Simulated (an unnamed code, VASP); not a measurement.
GaN: VASP beside the unnamed code

```
CELL_PARAMETERS angstrom
3.18355 0.00000 0.00000
-1.59178 2.75704 0.00000
0.00000 0.00000 21.40000
ATOMIC_POSITIONS crystal
Ga 0.00000 0.00000 0.64617
N 0.33333 0.66667 0.64753
```

Alike in both runs: task single point; functional PBEsol; dispersion D4; k mesh 12 × 12 × 1; occupations gaussian, width 0.04 eV; no spin polarisation.

|  | VASP | unnamed code |
| --- | --- | --- |
| version | VASP 6.6.1 | unnamed code |
| potentials or method | VASP PAW PBE potentials, release 64 (Ga_d, N) | scalar-relativistic, plane waves, PAW |
| plane-wave cutoff (eV) | 520 | 420 |
| valence electrons in the cell | 18 | 18 |

|  | VASP | unnamed code | unnamed code less VASP |
| --- | --- | --- | --- |
| gap on the k mesh at the Fermi level (eV) | 2.33 | 2.32 | -0.005 |
| least direct gap on the mesh (eV) | 2.58 | 2.57 | -0.013 |
| rms of the force components (eV/Å) | 0.065 | 0.063 | -0.0019 |

VASP's potentials were made for PBE, not for PBEsol, and the unnamed code warns of the same on its side. Atom by atom the forces differ by 0.002 eV/Å (rms over components). The unnamed code's warnings: xc potential rough in thin density.

How long it took:

- unnamed code: 3.6 s of wall time on 2 threads of an Arm Neoverse V2, started by `dft run input.yaml --threads 2 --pin off --max-ram 5120MiB --backend cpu --events-out ev --progress --plain --runs-dir out`.

Each run was timed once on a shared host, so it is rough. A time includes anything else that the run computed. The unnamed code was a development build.
